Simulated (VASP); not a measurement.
Mn2ZnAs2: single point with PBE

The system is Mn2ZnAs2.

```
CELL_PARAMETERS angstrom
4.09900 0.00000 0.00000
-2.04950 3.54984 0.00000
0.00000 0.00000 6.57200
ATOMIC_POSITIONS crystal
As 0.67290 0.35272 0.22937
As 0.33305 0.68118 0.76660
Zn 0.00076 0.00835 0.00450
Mn 0.65732 0.31622 0.63055
Mn 0.33150 0.66649 0.37246
```

```yaml
Program: VASP 6.6.1
Task: single point
Functional: PBE
Potentials_or_basis: VASP PAW PBE potentials, release 64 (As, Zn, Mn_pv)
Cutoff: 520 eV
k_mesh: 6 × 6 × 3
Occupations: methfessel-paxton, width 0.1 eV
Spin: collinear spin, ferromagnetic start
Starting_moments: "[0.0, 0.0, 0.0, 4.0, 4.0] μB"
```

```yaml
Pressure: -4.4 GPa
Largest_force: 0.790 eV/Å
Net_moment: 6.93 μB per cell
Site_moments: As -0.10; Zn +0.04; Mn +3.36, +3.38 μB
Valence_electrons_inside_the_program's_atomic_spheres: As 2.77, 2.78; Zn 10.60; Mn 11.52, 11.51
```

Forces in eV/Å, atoms in the order of the input:
```
As   0.044 -0.326  0.718
As   0.069 -0.488 -0.547
Zn  -0.009  0.043 -0.031
Mn  -0.040  0.436 -0.427
Mn  -0.064  0.335  0.287
```

Stress tensor (GPa, compression positive):
```
-3.86  0.13  0.10
 0.13 -2.91 -0.10
 0.10 -0.10 -6.32
```

Levels at points of the mesh, in eV from the Fermi level:
Spin up:
| k point | band 24 | band 25 | band 26 | band 27 | band 28 | band 29 | band 30 | band 31 | band 32 | band 33 |
| --- | --- | --- | --- | --- | --- | --- | --- | --- | --- | --- |
| (0.00, 0.00, 0.00) | -1.68 | 0.37 | 0.72 | 0.78 | 1.07 | 1.09 | 1.10 | 2.44 | 4.52 | 4.65 |
| (0.50, 0.00, 0.00) | -1.78 | -1.69 | -1.56 | -1.10 | -0.99 | 0.68 | 1.02 | 2.78 | 4.33 | 4.63 |
| (0.00, 0.50, 0.00) | -1.84 | -1.73 | -1.63 | -1.06 | -0.88 | 0.68 | 0.98 | 2.79 | 4.42 | 4.49 |
| (0.50, 0.50, 0.00) | -1.78 | -1.68 | -1.54 | -1.10 | -0.98 | 0.67 | 1.06 | 2.77 | 4.35 | 4.59 |
Spin down:
| k point | band 18 | band 19 | band 20 | band 21 | band 22 | band 23 |
| --- | --- | --- | --- | --- | --- | --- |
| (0.00, 0.00, 0.00) | -1.99 | -1.96 | -0.08 | 0.08 | 0.58 | 1.08 |
| (0.50, 0.00, 0.00) | -2.63 | -1.94 | -0.35 | -0.19 | 0.34 | 0.97 |
| (0.00, 0.50, 0.00) | -2.64 | -1.88 | -0.36 | -0.10 | 0.31 | 0.93 |
| (0.50, 0.50, 0.00) | -2.61 | -1.96 | -0.37 | -0.20 | 0.35 | 0.98 |

Run time: 8.7 min on 1 thread of Intel Xeon 8481C, with other jobs on the host, peak memory 0.43 GiB.

Caveat: the cell stands under tension; the run started ferromagnetic, and an antiferromagnetic order may lie lower in energy.
